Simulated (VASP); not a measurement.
A run of VASP 6.6.1 is set up as follows.

Contents of INCAR:

```
SYSTEM = W2SeS3
PREC = Accurate ; ENCUT = 400
EDIFF = 1E-6 ; ISMEAR = 0
SIGMA = 0.04 ; LREAL = .FALSE.
LASPH = .TRUE. ; NELM = 120
ALGO = Normal ; ISIF = 2
LWAVE = .FALSE. ; LCHARG = .FALSE.
LDIPOL = .TRUE. ; IDIPOL = 3
DIPOL = 0.5 0.5 0.499 ; GGA = PS
IVDW = 13 ; NBANDS = 35
GGA_COMPAT = .FALSE. ; NELMDL = -8
```

The input KPOINTS:

```
regular mesh
0
G
  12 12 1
  0 0 0
```

The input POSCAR:

```
W2SeS3
1.0
    3.1601062658      0.0000000000      0.0000000000
   -1.5800531329      2.7367323049      0.0000000000
    0.0000000000      0.0000000000     24.5400000000
S W Se
3 2 1
Direct
    0.6666666667      0.3333333333      0.3135942791
    0.6666666667      0.3333333333      0.4406468148
    0.3333333333      0.6666666667      0.5553037253
    0.3333333333      0.6666666667      0.3771241701
    0.0000000000      0.0000000000      0.6183170016
    0.3333333333      0.6666666667      0.6884940417
```

Potentials or basis: VASP PAW PBE potentials, release 64 (S, W_sv, Se).

The run is started by

```sh
$ cat potpaw_PBE.64/S/POTCAR potpaw_PBE.64/W_sv/POTCAR potpaw_PBE.64/Se/POTCAR > POTCAR
$ mpirun -np 1 vasp_std > vasp.out
```

Task: Estimate the band gap on the k mesh.

Result: 1.12 eV (least direct gap 1.77 eV).

Task: Estimate the largest force.

Result: 0.065 eV/Å.

Task: Estimate the dispersion energy per atom.

Result: -0.227 eV.

Forces in eV/Å, atoms in the order of the input:
```
S    0.000  0.000 -0.019
S    0.000  0.000  0.013
S    0.000  0.000 -0.017
W    0.000  0.000 -0.002
W    0.000  0.000 -0.039
Se   0.000  0.000  0.065
```

Caveat: the PAW data sets were made with another functional, which shifts forces and pressure a little; spin-orbit coupling is left out, which moves the levels of the heavy elements.

The PBEsol+D4 single point behind this (6 atoms in its input) took 4.7 min on one MPI rank of Intel Xeon 8259CL. The host was shared with other jobs, which can slow a run.
